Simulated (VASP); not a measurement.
# Ge17H4 in VASP: single point with PBE+D3(BJ)

Aim: the single point of Ge17H4 with PBE+D3(BJ).

Everything below comes from runs of VASP 6.6.1. Logs are shortened: lines on timing, memory, paths and dates and some standing lists are left out, and cuts for length are marked.

## (1) The cell of the first run

The cell holds a slab with vacuum, 21 atoms: a = 8.060 Å, b = 5.699 Å, c = 26.381 Å, α = 90.00°, β = 90.00°, γ = 90.00°.

## (2) Single point, PBE+D3(BJ)

Input file INCAR:

```
SYSTEM = Ge17H4
ALGO = Normal
DIPOL = 0.5 0.5 0.469
EDIFF = 1E-6
ENCUT = 520
GGA = PE
IDIPOL = 3
ISIF = 2
ISMEAR = 0
IVDW = 12
LASPH = .TRUE.
LCHARG = .FALSE.
LDIPOL = .TRUE.
LREAL = Auto
LWAVE = .FALSE.
NBANDS = 137
NELM = 80
PREC = Accurate
SIGMA = 0.1
```

Input file KPOINTS:

```
k-points
0
G
  3 4 1
  0 0 0
```

Input file POSCAR:

```
Ge17H4
1.0
    8.0601468051      0.0000000000      0.0000000000
    0.0000000000      5.6993844632      0.0000000000
    0.0000000000      0.0000000000     26.3814101038
Ge H
17 4
Direct
    0.2500000000      0.0000000000      0.3032438360
    0.7500000000      0.0000000000      0.3032438360
    0.5000000000      0.2500000000      0.3032438360
    0.0000000000      0.2500000000      0.3032438360
    0.5000000000      0.5000000000      0.3796247684
    0.0000000000      0.5000000000      0.3796247684
    0.7500000000      0.7500000000      0.3796247684
    0.2500000000      0.7500000000      0.3796247684
    0.7498155219     -0.0162806395      0.4608940530
    0.2502023371     -0.0131208281      0.4604664793
   -0.0006108793      0.2404618846      0.4547433625
    0.5005737406      0.2406485188      0.4557502408
   -0.0012646306      0.5591591454      0.5182624397
    0.5007446503      0.5574114030      0.5185371100
    0.2514532661      0.7835428180      0.5451636353
    0.7479019742      0.7855143138      0.5466738272
    0.0644718407      0.2448411167      0.6326765360
    0.2531051527      0.2785943565      0.6342752014
   -0.0227687548      0.4354962681      0.6642302667
    0.0131506110     -0.0012931288      0.6503131836
    0.0064243168      0.2781180216      0.5764488946
```

Potentials or basis: VASP PAW PBE potentials, release 64 (Ge_d, H).

Started as:

```
> cat potpaw_PBE.64/Ge_d/POTCAR potpaw_PBE.64/H/POTCAR > POTCAR
> mpirun -np 1 vasp_std > vasp.out
```

OUTCAR:

```text
SYSTEM = Ge17H4
   EDIFF = 1E-6
   ENCUT = 520
   GGA = PE
   ISIF = 2
   ISMEAR = 0
   IVDW = 12
   LASPH = .TRUE.
   LREAL = Auto
   NELM = 80
   PREC = Accurate
 IVDW          = 12

 ion  position               nearest neighbor table
   1  0.250  0.000  0.303-   3 2.47   4 2.47   8 2.47
   2  0.750  0.000  0.303-   3 2.47   4 2.47   7 2.47
   3  0.500  0.250  0.303-   1 2.47   2 2.47   5 2.47
   4  0.000  0.250  0.303-   1 2.47   2 2.47   6 2.47
   5  0.500  0.500  0.380-   7 2.47   8 2.47   3 2.47  12 2.49
   6  0.000  0.500  0.380-   7 2.47   8 2.47   4 2.47  11 2.47
   7  0.750  0.750  0.380-   5 2.47   6 2.47   2 2.47   9 2.52
   8  0.250  0.750  0.380-   5 2.47   6 2.47   1 2.47  10 2.52
   9  0.750  0.984  0.461-  12 2.49  11 2.49   7 2.52  16 2.53
  10  0.250  0.987  0.460-  12 2.49  11 2.49  15 2.52   8 2.52
  11  0.999  0.240  0.455-  13 2.47   6 2.47  10 2.49   9 2.49
  12  0.501  0.241  0.456-  14 2.45  10 2.49   9 2.49   5 2.49
  13  0.999  0.559  0.518-  11 2.47  15 2.51  16 2.51
  14  0.501  0.557  0.519-  12 2.45  15 2.49  16 2.49
  15  0.251  0.784  0.545-  14 2.49  13 2.51  10 2.52
  16  0.748  0.786  0.547-  14 2.49  13 2.51   9 2.53
  17  0.064  0.245  0.633-  18 1.53  20 1.53  19 1.54  21 1.57
  18  0.253  0.279  0.634-  17 1.53
  19  0.977  0.435  0.664-  17 1.54
  20  0.013  0.999  0.650-  17 1.53
  21  0.006  0.278  0.576-  17 1.57

  LATTYP: Found a simple orthorhombic cell.
 ALAT       =     5.6993844632
 B/A-ratio  =     1.4142135624
 C/A-ratio  =     4.6288174230

  Lattice vectors:

 A1 = (   0.0000000000,  -5.6993844632,   0.0000000000)
 A2 = (   8.0601468051,   0.0000000000,   0.0000000000)
 A3 = (   0.0000000000,   0.0000000000,  26.3814101038)

Analysis of symmetry for initial positions (statically):
=====================================================================
 Subroutine PRICEL returns:
 Original cell was already a primitive cell.

 Routine SETGRP: Setting up the symmetry group for a
 simple orthorhombic supercell.

 Subroutine GETGRP returns: Found  1 space group operations
 (whereof  1 operations were pure point group operations)
 out of a pool of  8 trial point group operations.

The static configuration has the point symmetry C_1 .

Analysis of symmetry for dynamics (positions and initial velocities):
=====================================================================
 Subroutine PRICEL returns:
 Original cell was already a primitive cell.

 Routine SETGRP: Setting up the symmetry group for a
 simple orthorhombic supercell.

 Subroutine GETGRP returns: Found  1 space group operations
 (whereof  1 operations were pure point group operations)
 out of a pool of  8 trial point group operations.

The dynamic configuration has the point symmetry C_1 .

 Subroutine INISYM returns: Found  1 space group operations
 (whereof  1 operations are pure point group operations),
 and found     1 'primitive' translations

----------------------------------------------------------------------------------------

                                     Primitive cell

  volume of cell :    1211.9059

  direct lattice vectors                    reciprocal lattice vectors
     8.060146805  0.000000000  0.000000000     0.124067219  0.000000000  0.000000000
     0.000000000  5.699384463  0.000000000     0.000000000  0.175457544  0.000000000
     0.000000000  0.000000000 26.381410104     0.000000000  0.000000000  0.037905480

  length of vectors
     8.060146805  5.699384463 26.381410104     0.124067219  0.175457544  0.037905480

  position of ions in fractional coordinates (direct lattice)
     0.250000000  0.000000000  0.303243836
     0.750000000  0.000000000  0.303243836
     0.500000000  0.250000000  0.303243836
     0.000000000  0.250000000  0.303243836
     0.500000000  0.500000000  0.379624768
     0.000000000  0.500000000  0.379624768
[... 13 lines left out ...]
     0.013150611  0.998706871  0.650313184
     0.006424317  0.278118022  0.576448895

  ion indices of the primitive-cell ions
   primitive index   ion index
                 1           1
                 2           2
                 3           3
                 4           4
                 5           5
                 6           6
[... 13 lines left out ...]
                20          20
                21          21

----------------------------------------------------------------------------------------

 KPOINTS: k-points

Automatic generation of k-mesh.
 Grid dimensions read from file:
 generate k-points for:    3    4    1

 Generating k-lattice:

  Cartesian coordinates                     Fractional coordinates (reciprocal lattice)
     0.041355740  0.000000000  0.000000000     0.333333333  0.000000000  0.000000000
     0.000000000  0.043864386  0.000000000     0.000000000  0.250000000  0.000000000
     0.000000000  0.000000000  0.037905480     0.000000000  0.000000000  1.000000000

  Length of vectors
     0.041355740  0.043864386  0.037905480

  Shift w.r.t. Gamma in fractional coordinates (k-lattice)
     0.000000000  0.000000000  0.000000000

 Subroutine IBZKPT returns following result:
 ===========================================

 Found      7 irreducible k-points:

 Following reciprocal coordinates:
            Coordinates               Weight
  0.000000  0.000000  0.000000      1.000000
  0.333333  0.000000  0.000000      2.000000
  0.000000  0.250000  0.000000      2.000000
  0.333333  0.250000  0.000000      2.000000
 -0.333333  0.250000  0.000000      2.000000
  0.000000  0.500000  0.000000      1.000000
  0.333333  0.500000  0.000000      2.000000
   k-points           NKPTS =      7   k-points in BZ     NKDIM =      7   number of bands    NBANDS=    137
   number of dos      NEDOS =    301   number of ions     NIONS =     21
   total plane-waves  NPLWV = 493920
   dimension x,y,z NGX =    60 NGY =   42 NGZ =  196
   dimension x,y,z NGXF=   120 NGYF=   84 NGZF=  392
   ions per type =              17   4
   NGX,Y,Z   is equivalent  to a cutoff of  12.38, 12.25, 12.35 a.u.
   NGXF,Y,Z  is equivalent  to a cutoff of  24.75, 24.50, 24.70 a.u.
 SYSTEM =  Ge17H4
   PREC   = accura    normal or accurate (medium, high low for compatibility)
   ISTART =      0    job   : 0-new  1-cont  2-samecut
   ICHARG =      2    charge: 1-file 2-atom 10-const
   ISPIN  =      1    spin polarized calculation?
   LNONCOLLINEAR =      F non collinear calculations
   LSORBIT =      F    spin-orbit coupling
   LASPH  =      T    aspherical Exc in radial PAW
   ENCUT  =  520.0 eV  38.22 Ry    6.18 a.u.  14.99 10.60 49.05*2*pi/ulx,y,z
   NELM   =     80;   NELMIN=  2; NELMDL= -5     # of ELM steps
   EDIFF  = 0.1E-05   stopping-criterion for ELM
   LREAL  =      T    real-space projection
   EDIFFG = 0.1E-04   stopping-criterion for IOM
   NSW    =      0    number of steps for IOM
   IBRION =     -1    ionic relax: 0-MD 1-quasi-New 2-CG
   NFREE  =      0    steps in history (QN), initial steepest desc. (CG)
   ISIF   =      2    stress and relaxation
   ISYM   =      2    0-nonsym 1-usesym 2-fastsym
   POTIM  = 0.5000    time-step for ionic-motion
   TEBEG  =    0.0;   TEEND  =   0.0 temperature during run
   PSTRESS=    0.0 pullay stress
   NELECT =     242.0000    total number of electrons
   NUPDOWN=      -1.0000    fix difference up-down
   EMIN   =  10.00;   EMAX   =-10.00  energy-range for DOS
   EFERMI =   0.00;   METHOD = LEGACY
   ISMEAR =     0;   SIGMA  =   0.10  broadening in eV -4-tet -1-fermi 0-gaus
   EFERMI_NEDOS =   21; number of points for ismear=-14 and -15
   IALGO  =     38    algorithm
   IMIX   =      4    mixing-type and parameters
     AMIX     =   0.40;   BMIX     =  1.00
     AMIX_MAG =   1.60;   BMIX_MAG =  1.00
  volume/ion in A,a.u.               =      57.71       389.44
  Fermi-wavevector in a.u.,A,eV,Ry     =   0.956879  1.808239 12.457729  0.915617
  Thomas-Fermi vector in A             =   2.085847
   LORBIT       =      0    0 simple, 1 ext, 2 COOP (PROOUT), +10 PAW based schemes
   GGA     = PE    functional components
   LHFCALC =     F    Hartree Fock is set to
   AEXX    =    0.0000 exact exchange contribution
   IVDW    =    12    specifies the selected vdW correction
   LEPSILON=     F    determine dielectric tensor
   LRPA    =     F    only Hartree local field effects (RPA)
 non-spin polarized calculation
 Gauss-broadening in eV      SIGMA  =   0.10
  energy-cutoff  :      520.00
  volume of cell :     1211.91
 maximum number of plane-waves:     32658
   NGX = 29   NGY = 21   NGZ = 99

 dipolmoment           0.000000      0.000000      0.049948 electrons x Angstroem

 number of electron     241.9999733 magnetization

 dipolmoment           0.000000      0.000000     -0.151470 electrons x Angstroem

 Free energy of the ion-electron system (eV)
  ---------------------------------------------------
  ext. energy  EPLUGINS =         0.00000000
  ---------------------------------------------------
  free energy    TOTEN  =       -83.43510356 eV

  energy without entropy =      -83.36078748  energy(sigma->0) =      -83.39794552

 E-fermi :  -1.4623     XC(G=0):  -4.0138

 val. band max:       -1.4924167091   @ k =   0.0000   0.0000   0.0000
 cond. band min:      -1.4615385692   @ k =  -0.3333   0.2500   0.0000
 fundamental gap:      0.0308781399
 Fermi energy:        -1.4622599946

 k-point     1 :       0.0000    0.0000    0.0000
  band No.  band energies     occupation
      1     -26.2334      2.00000
      2     -26.1856      2.00000
      3     -26.1795      2.00000
      4     -26.1544      2.00000
      5     -26.1517      2.00000
      6     -26.1359      2.00000
[... 125 lines left out ...]
    132       0.8317      0.00000
    133       1.0527      0.00000

 k-point     2 :       0.3333    0.0000    0.0000
  band No.  band energies     occupation
      1     -26.2334      2.00000
      2     -26.1856      2.00000
      3     -26.1795      2.00000
      4     -26.1544      2.00000
      5     -26.1517      2.00000
      6     -26.1360      2.00000
[... 805 lines left out ...]
    132       1.8177      0.00000
    133       2.0207      0.00000
 [bands above 133 left out]

------------------------ aborting loop because EDIFF is reached ----------------------------------------

 vacuum level on the upper side and lower side of the slab       (xc-potential included)        -0.408         0.190

 Edisp (eV)   -4.01453

 E8    (eV) :    -1.8256

  FORCE on cell =-STRESS in cart. coord.  units (eV):
  Direction    XX          YY          ZZ          XY          YZ          ZX
  --------------------------------------------------------------------------------------
  -------------------------------------------------------------------------------------
  Total      -0.88437    -2.51895     0.44067     0.05366     0.23776     0.00401
  in kB      -1.16917    -3.33014     0.58258     0.07094     0.31433     0.00530
  external pressure =       -1.31 kB  Pullay stress =        0.00 kB

 VOLUME and BASIS-vectors are now :
 -----------------------------------------------------------------------------
  energy-cutoff  :      520.00
  volume of cell :     1211.91
      direct lattice vectors                 reciprocal lattice vectors
     8.060146805  0.000000000  0.000000000     0.124067219  0.000000000  0.000000000
     0.000000000  5.699384463  0.000000000     0.000000000  0.175457544  0.000000000
     0.000000000  0.000000000 26.381410104     0.000000000  0.000000000  0.037905480

 POSITION                                       TOTAL-FORCE (eV/Angst)
 -----------------------------------------------------------------------------------
      2.01504      0.00000      8.00000         0.006100      0.132999      0.083158
      6.04511      0.00000      8.00000        -0.013827      0.117536      0.069408
      4.03007      1.42485      8.00000         0.002488     -0.150735     -0.250350
      0.00000      1.42485      8.00000         0.005664     -0.219443     -0.224443
      4.03007      2.84969     10.01504         0.007471     -0.199851      0.162453
      0.00000      2.84969     10.01504        -0.007526     -0.144455      0.099137
[... 13 lines left out ...]
      0.10600      5.69201     17.15618         0.009717      0.027728     -0.011090
      0.05178      1.58510     15.20753         0.002543     -0.003137      0.021306
 -----------------------------------------------------------------------------------
    total drift:                               -0.004160     -0.001157     -0.018861

  FREE ENERGIE OF THE ION-ELECTRON SYSTEM (eV)
  ---------------------------------------------------
  free  energy   TOTEN  =       -87.4496364476 eV

  energy  without entropy=      -87.3753203705  energy(sigma->0) =      -87.41247841

 vacuum level on the upper side and lower side of the slab         2.570         3.181
```

Run time: 73 min. Hardware: 1 thread of Intel Xeon Platinum 8259CL at 2.50GHz (Skylake/Cascade Lake), shared host; peak memory 1.3 GiB.

Results:

```yaml
Free_energy: -87.4496 eV
Largest_force: 0.314 eV/Å
Band_gap_on_the_k_mesh: zero (bands 121 and 122 overlap by 0.12 eV)
Dispersion_energy_per_atom: -0.191 eV
```

Forces in eV/Å, atoms in the order of the input:
```
Ge   0.006  0.133  0.083
Ge  -0.014  0.118  0.069
Ge   0.002 -0.151 -0.250
Ge   0.006 -0.219 -0.224
Ge   0.007 -0.200  0.162
Ge  -0.008 -0.144  0.099
Ge   0.004  0.234  0.016
Ge  -0.003  0.230  0.020
Ge  -0.002  0.001  0.000
Ge   0.002  0.003  0.001
Ge  -0.001 -0.001  0.001
Ge   0.001  0.003 -0.001
Ge  -0.002 -0.001  0.000
Ge   0.001 -0.005  0.003
Ge   0.002  0.001  0.003
Ge  -0.002  0.001  0.009
Ge   0.011  0.000  0.015
H   -0.036 -0.004  0.002
H    0.010 -0.022 -0.018
H    0.010  0.028 -0.011
H    0.003 -0.003  0.021
```

Levels at points of the mesh, in eV from the Fermi level:
| k point | band 119 | band 120 | band 121 | band 122 | band 123 | band 124 |
| --- | --- | --- | --- | --- | --- | --- |
| (0.00, 0.00, 0.00) | -0.43 | -0.28 | -0.03 | 0.14 | 0.33 | 0.46 |
| (0.00, 0.50, 0.00) | -0.87 | -0.62 | -0.40 | -0.09 | 0.07 | 0.61 |

The gap in the log of VASP goes by the Fermi energy; the results here count the filled bands.